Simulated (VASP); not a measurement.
# Ga2SnO4 (P-6m2) in VASP: single point with PBE

Aim: the single point of Ga2SnO4 with PBE.

Everything below comes from runs of VASP 6.6.1. Logs are shortened: lines on timing, memory, paths and dates and some standing lists are left out, and cuts for length are marked.

## 1. The cell of the first run

The structure is hexagonal, space group P-6m2 (No. 187). The conventional cell has a = 3.493 Å, b = 3.493 Å, c = 11.382 Å, α = 90.00°, β = 90.00°, γ = 120.00°. Ga (site symmetry 3m) has 4 O at 1.76 to 2.09 Å within 2.3 Å. Within 2.7 Å of Sn (site symmetry -6m2) lie 3 O at 2.02 Å. Within 2.8 Å of O (site symmetry 3m) lie 3 Ga at 2.09 Å. O (site symmetry -6m2) has 3 Sn at 2.02 Å within 2.7 Å. O (site symmetry -6m2) has 2 Ga at 1.76 Å within 2.3 Å.

The cell was generated, and may not be a known phase.

## 2. Single point, PBE

Contents of INCAR:

```
SYSTEM = Ga2SnO4
PREC = Accurate
ENCUT = 600
EDIFF = 1E-6
ISMEAR = 0
SIGMA = 0.15
LREAL = .False.
LASPH = .True.
NELM = 120
ALGO = Normal
ISIF = 2
LWAVE = .False.
LCHARG = .False.
GGA = PE
NBANDS = 41
GGA_COMPAT = .False.
```

Contents of KPOINTS:

```
Automatic mesh
0
Gamma
  4 4 2
  0 0 0
```

Contents of POSCAR:

```
Ga2SnO4
1.0
    3.4925684096      0.0000000000      0.0000000000
   -1.7462842048      3.0246529671      0.0000000000
    0.0000000000      0.0000000000     11.3818491098
Ga Sn O
2 1 4
Direct
    0.0000000000      0.0000000000      0.3454863291
    0.0000000000      0.0000000000      0.6545136709
    0.6666666667      0.3333333333      0.0000000000
    0.3333333333      0.6666666667      0.7031234362
    0.3333333333      0.6666666667      0.2968765638
    0.3333333333      0.6666666667      0.0000000000
    0.0000000000      0.0000000000      0.5000000000
```

Potentials or basis: VASP PAW PBE potentials, release 64 (Ga_d, Sn_d, O).

Launch:

```
> cat potpaw_PBE.64/Ga_d/POTCAR potpaw_PBE.64/Sn_d/POTCAR potpaw_PBE.64/O/POTCAR > POTCAR
> mpirun -np 1 vasp_std > vasp.out
```

OUTCAR:

```text
SYSTEM = Ga2SnO4
   PREC = Accurate
   ENCUT = 600
   EDIFF = 1E-6
   ISMEAR = 0
   LREAL = .False.
   LASPH = .True.
   NELM = 120
   ISIF = 2
   GGA = PE

 ion  position               nearest neighbor table
   1  0.000  0.000  0.345-   7 1.76   5 2.09   5 2.09   5 2.09
   2  0.000  0.000  0.655-   7 1.76   4 2.09   4 2.09   4 2.09
   3  0.667  0.333  0.000-   6 2.02   6 2.02   6 2.02
   4  0.333  0.667  0.703-   2 2.09   2 2.09   2 2.09
   5  0.333  0.667  0.297-   1 2.09   1 2.09   1 2.09
   6  0.333  0.667  0.000-   3 2.02   3 2.02   3 2.02
   7  0.000  0.000  0.500-   1 1.76   2 1.76

  LATTYP: Found a hexagonal cell.
 ALAT       =     3.4925684096
 C/A-ratio  =     3.2588764986

  Lattice vectors:

 A1 = (   3.4925684096,   0.0000000000,   0.0000000000)
 A2 = (  -1.7462842048,   3.0246529671,   0.0000000000)
 A3 = (   0.0000000000,   0.0000000000,  11.3818491098)

Analysis of symmetry for initial positions (statically):
=====================================================================
 Subroutine PRICEL returns:
 Original cell was already a primitive cell.

 Routine SETGRP: Setting up the symmetry group for a
 hexagonal supercell.

 Subroutine GETGRP returns: Found 12 space group operations
 (whereof 12 operations were pure point group operations)
 out of a pool of 24 trial point group operations.

The static configuration has the point symmetry D_3h.

Analysis of symmetry for dynamics (positions and initial velocities):
=====================================================================
 Subroutine PRICEL returns:
 Original cell was already a primitive cell.

 Routine SETGRP: Setting up the symmetry group for a
 hexagonal supercell.

 Subroutine GETGRP returns: Found 12 space group operations
 (whereof 12 operations were pure point group operations)
 out of a pool of 24 trial point group operations.

The dynamic configuration has the point symmetry D_3h.

 Subroutine INISYM returns: Found 12 space group operations
 (whereof 12 operations are pure point group operations),
 and found     1 'primitive' translations

----------------------------------------------------------------------------------------

                                     Primitive cell

  volume of cell :     120.2357

  direct lattice vectors                    reciprocal lattice vectors
     3.492568410  0.000000000  0.000000000     0.286322237  0.165308221  0.000000000
    -1.746284205  3.024652967  0.000000000     0.000000000  0.330616441  0.000000000
     0.000000000  0.000000000 11.381849110     0.000000000  0.000000000  0.087859186

  length of vectors
     3.492568410  3.492568410 11.381849110     0.330616441  0.330616441  0.087859186

  position of ions in fractional coordinates (direct lattice)
     0.000000000  0.000000000  0.345486329
     0.000000000  0.000000000  0.654513671
     0.666666667  0.333333333  0.000000000
     0.333333333  0.666666667  0.703123436
     0.333333333  0.666666667  0.296876564
     0.333333333  0.666666667  0.000000000
     0.000000000  0.000000000  0.500000000

  ion indices of the primitive-cell ions
   primitive index   ion index
                 1           1
                 2           2
                 3           3
                 4           4
                 5           5
                 6           6
                 7           7

----------------------------------------------------------------------------------------

 KPOINTS: Automatic mesh

Automatic generation of k-mesh.
 Grid dimensions read from file:
 generate k-points for:    4    4    2

 Generating k-lattice:

  Cartesian coordinates                     Fractional coordinates (reciprocal lattice)
     0.071580559  0.041327055  0.000000000     0.250000000  0.000000000  0.000000000
     0.000000000  0.082654110  0.000000000     0.000000000  0.250000000  0.000000000
     0.000000000  0.000000000  0.043929593     0.000000000  0.000000000  0.500000000

  Length of vectors
     0.082654110  0.082654110  0.043929593

  Shift w.r.t. Gamma in fractional coordinates (k-lattice)
     0.000000000  0.000000000  0.000000000

 Subroutine IBZKPT returns following result:
 ===========================================

 Found      8 irreducible k-points:

 Following reciprocal coordinates:
            Coordinates               Weight
  0.000000  0.000000  0.000000      1.000000
  0.250000  0.000000  0.000000      6.000000
  0.500000  0.000000  0.000000      3.000000
  0.250000  0.250000  0.000000      6.000000
  0.000000  0.000000  0.500000      1.000000
  0.250000  0.000000  0.500000      6.000000
  0.500000  0.000000  0.500000      3.000000
  0.250000  0.250000  0.500000      6.000000
   k-points           NKPTS =      8   k-points in BZ     NKDIM =      8   number of bands    NBANDS=     41
   number of dos      NEDOS =    301   number of ions     NIONS =      7
   total plane-waves  NPLWV =  75264
   dimension x,y,z NGX =    28 NGY =   28 NGZ =   96
   dimension x,y,z NGXF=    56 NGYF=   56 NGZF=  192
   ions per type =               2   1   4
   NGX,Y,Z   is equivalent  to a cutoff of  13.33, 13.33, 14.02 a.u.
   NGXF,Y,Z  is equivalent  to a cutoff of  26.66, 26.66, 28.04 a.u.
 SYSTEM =  Ga2SnO4
   PREC   = accura    normal or accurate (medium, high low for compatibility)
   ISTART =      0    job   : 0-new  1-cont  2-samecut
   ICHARG =      2    charge: 1-file 2-atom 10-const
   ISPIN  =      1    spin polarized calculation?
   LNONCOLLINEAR =      F non collinear calculations
   LSORBIT =      F    spin-orbit coupling
   LASPH  =      T    aspherical Exc in radial PAW
   ENCUT  =  600.0 eV  44.10 Ry    6.64 a.u.   6.98  6.98 22.73*2*pi/ulx,y,z
   NELM   =    120;   NELMIN=  2; NELMDL= -5     # of ELM steps
   EDIFF  = 0.1E-05   stopping-criterion for ELM
   LREAL  =      F    real-space projection
   EDIFFG = 0.1E-04   stopping-criterion for IOM
   NSW    =      0    number of steps for IOM
   IBRION =     -1    ionic relax: 0-MD 1-quasi-New 2-CG
   NFREE  =      0    steps in history (QN), initial steepest desc. (CG)
   ISIF   =      2    stress and relaxation
   ISYM   =      2    0-nonsym 1-usesym 2-fastsym
   POTIM  = 0.5000    time-step for ionic-motion
   TEBEG  =    0.0;   TEEND  =   0.0 temperature during run
   PSTRESS=    0.0 pullay stress
   NELECT =      64.0000    total number of electrons
   NUPDOWN=      -1.0000    fix difference up-down
   EMIN   =  10.00;   EMAX   =-10.00  energy-range for DOS
   EFERMI =   0.00;   METHOD = LEGACY
   ISMEAR =     0;   SIGMA  =   0.15  broadening in eV -4-tet -1-fermi 0-gaus
   EFERMI_NEDOS =   21; number of points for ismear=-14 and -15
   IALGO  =     38    algorithm
   IMIX   =      4    mixing-type and parameters
     AMIX     =   0.40;   BMIX     =  1.00
     AMIX_MAG =   1.60;   BMIX_MAG =  1.00
  volume/ion in A,a.u.               =      17.18       115.91
  Fermi-wavevector in a.u.,A,eV,Ry     =   1.326754  2.507201 23.950010  1.760276
  Thomas-Fermi vector in A             =   2.456117
   LORBIT       =      0    0 simple, 1 ext, 2 COOP (PROOUT), +10 PAW based schemes
   GGA     = PE    functional components
   LHFCALC =     F    Hartree Fock is set to
   AEXX    =    0.0000 exact exchange contribution
   IVDW    =     0    specifies the selected vdW correction
   LEPSILON=     F    determine dielectric tensor
   LRPA    =     F    only Hartree local field effects (RPA)
 non-spin polarized calculation
 Gauss-broadening in eV      SIGMA  =   0.15
  energy-cutoff  :      600.00
  volume of cell :      120.24
 maximum number of plane-waves:      4030
 NGX is ok and might be reduce to    28

 number of electron      64.0000019 magnetization

 Free energy of the ion-electron system (eV)
  ---------------------------------------------------
  ext. energy  EPLUGINS =         0.00000000
  ---------------------------------------------------
  free energy    TOTEN  =       -36.88754492 eV

  energy without entropy =      -36.85813265  energy(sigma->0) =      -36.87283879

 E-fermi :   3.6473     XC(G=0):  -9.3002

 val. band max:        3.6065516604   @ k =   0.2500   0.2500   0.0000
 cond. band min:       4.0897739380   @ k =   0.2500   0.0000   0.5000
 fundamental gap:      0.4832222776
 Fermi energy:         3.6473255128

 k-point     1 :       0.0000    0.0000    0.0000
  band No.  band energies     occupation
      1     -19.5587      2.00000
      2     -18.7971      2.00000
      3     -18.7971      2.00000
      4     -18.6609      2.00000
      5     -18.6609      2.00000
      6     -16.5783      2.00000
[... 33 lines left out ...]
     40      11.3893      0.00000
     41      11.3896      0.00000

 k-point     2 :       0.2500    0.0000    0.0000
  band No.  band energies     occupation
      1     -19.5352      2.00000
      2     -18.7972      2.00000
      3     -18.7002      2.00000
      4     -18.6944      2.00000
      5     -18.6672      2.00000
      6     -16.2219      2.00000
[... 33 lines left out ...]
     40      10.7184      0.00000
     41      12.1168      0.00000

 k-point     3 :       0.5000    0.0000    0.0000
  band No.  band energies     occupation
      1     -19.5572      2.00000
      2     -18.7521      2.00000
      3     -18.7274      2.00000
      4     -18.6734      2.00000
      5     -18.6005      2.00000
      6     -15.7870      2.00000
[... 33 lines left out ...]
     40      10.3307      0.00000
     41      11.8594      0.00000

 k-point     4 :       0.2500    0.2500    0.0000
  band No.  band energies     occupation
      1     -19.5168      2.00000
      2     -18.7928      2.00000
      3     -18.7161      2.00000
      4     -18.6849      2.00000
      5     -18.6233      2.00000
      6     -15.7619      2.00000
[... 33 lines left out ...]
     40      10.0555      0.00000
     41      10.3057      0.00000

 k-point     5 :       0.0000    0.0000    0.5000
  band No.  band energies     occupation
      1     -19.5587      2.00000
      2     -18.7971      2.00000
      3     -18.7971      2.00000
      4     -18.6609      2.00000
      5     -18.6609      2.00000
      6     -16.5782      2.00000
[... 33 lines left out ...]
     40      11.4351      0.00000
     41      11.4354      0.00000

 k-point     6 :       0.2500    0.0000    0.5000
  band No.  band energies     occupation
      1     -19.5352      2.00000
      2     -18.7972      2.00000
      3     -18.7002      2.00000
      4     -18.6944      2.00000
      5     -18.6672      2.00000
      6     -16.2218      2.00000
[... 33 lines left out ...]
     40      10.7145      0.00000
     41      10.7744      0.00000

 k-point     7 :       0.5000    0.0000    0.5000
  band No.  band energies     occupation
      1     -19.5572      2.00000
      2     -18.7520      2.00000
      3     -18.7274      2.00000
      4     -18.6734      2.00000
      5     -18.6005      2.00000
      6     -15.7869      2.00000
[... 33 lines left out ...]
     40      11.3597      0.00000
     41      11.7170      0.00000

 k-point     8 :       0.2500    0.2500    0.5000
  band No.  band energies     occupation
      1     -19.5168      2.00000
      2     -18.7928      2.00000
      3     -18.7161      2.00000
      4     -18.6849      2.00000
      5     -18.6233      2.00000
      6     -15.7619      2.00000
[... 33 lines left out ...]
     40       9.8231      0.00000
     41      11.0996      0.00000

------------------------ aborting loop because EDIFF is reached ----------------------------------------

  FORCE on cell =-STRESS in cart. coord.  units (eV):
  Direction    XX          YY          ZZ          XY          YZ          ZX
  --------------------------------------------------------------------------------------
  -------------------------------------------------------------------------------------
  Total        0.2309302      0.2309302      0.2338050      0.0000000      0.0000000     -0.0000000
  in kB        3.0772164      3.0772164      3.1155242      0.0000000      0.0000000     -0.0000000
  external PRESSURE =       3.0899856 kB  Pullay stress =       0.0000000 kB

 VOLUME and BASIS-vectors are now :
 -----------------------------------------------------------------------------
  energy-cutoff  :      600.00
  volume of cell :      120.24
      direct lattice vectors                 reciprocal lattice vectors
     3.492568410  0.000000000  0.000000000     0.286322237  0.165308221  0.000000000
    -1.746284205  3.024652967  0.000000000     0.000000000  0.330616441  0.000000000
     0.000000000  0.000000000 11.381849110     0.000000000  0.000000000  0.087859186

 POSITION                                       TOTAL-FORCE (eV/Angst)
 -----------------------------------------------------------------------------------
      0.00000      0.00000      3.93227         0.000000      0.000000      0.026375
      0.00000      0.00000      7.44958         0.000000     -0.000000     -0.026375
      1.74628      1.00822      0.00000        -0.000000      0.000000      0.000000
     -0.00000      2.01644      8.00284        -0.000000     -0.000000      0.065542
     -0.00000      2.01644      3.37900        -0.000000     -0.000000     -0.065542
     -0.00000      2.01644      0.00000         0.000000     -0.000000      0.000000
      0.00000      0.00000      5.69092        -0.000000     -0.000000      0.000000
 -----------------------------------------------------------------------------------
    total drift:                                0.000003     -0.000002      0.000000

  FREE ENERGIE OF THE ION-ELECTRON SYSTEM (eV)
  ---------------------------------------------------
  free  energy   TOTEN  =       -36.8875449218 eV

  energy  without entropy=      -36.8581326532  energy(sigma->0) =      -36.87283879
```

It took 69 s on 1 thread of Intel Xeon 8481C, shared host; peak memory 0.28 GiB.

What came out:

| Property | Result |
| --- | --- |
| Free energy | -36.8875 eV |
| Pressure | 0.3 GPa |
| Largest force | 0.066 eV/Å |
| Band gap on the k mesh | zero (bands 32 and 33 overlap by 1.38 eV) |

Forces on the atoms (eV/Å):
```
Ga   0.000  0.000  0.026
Ga   0.000  0.000 -0.026
Sn   0.000  0.000  0.000
O    0.000  0.000  0.066
O    0.000  0.000 -0.066
O    0.000  0.000  0.000
O    0.000  0.000  0.000
```

Levels at points of the mesh, in eV from the Fermi level:
```
           k point  band 28  band 29  band 30  band 31  band 32  band 33  band 34  band 35  band 36  band 37
(0.00, 0.00, 0.00)    -3.52    -3.47    -2.65    -1.42    -1.42    -1.41    -0.41     2.06     5.21     5.87
(0.50, 0.00, 0.00)    -3.66    -2.78    -2.08    -1.52    -0.79     0.78     1.97     2.24     2.57     5.08
(0.00, 0.00, 0.50)    -3.52    -3.49    -2.57    -1.61    -1.42    -1.42    -0.18     1.85     5.81     5.86
(0.50, 0.00, 0.50)    -3.60    -2.87    -2.02    -1.52    -0.80     0.74     1.96     2.09     2.85     4.97
```

Caveat: the k points lie up to 0.52 Å⁻¹ apart, too coarse for converged energies and pressures of a metal; spin-orbit coupling is left out, which moves the levels of the heavy elements.

The gap in the log of VASP goes by the Fermi energy; the results here count the filled bands.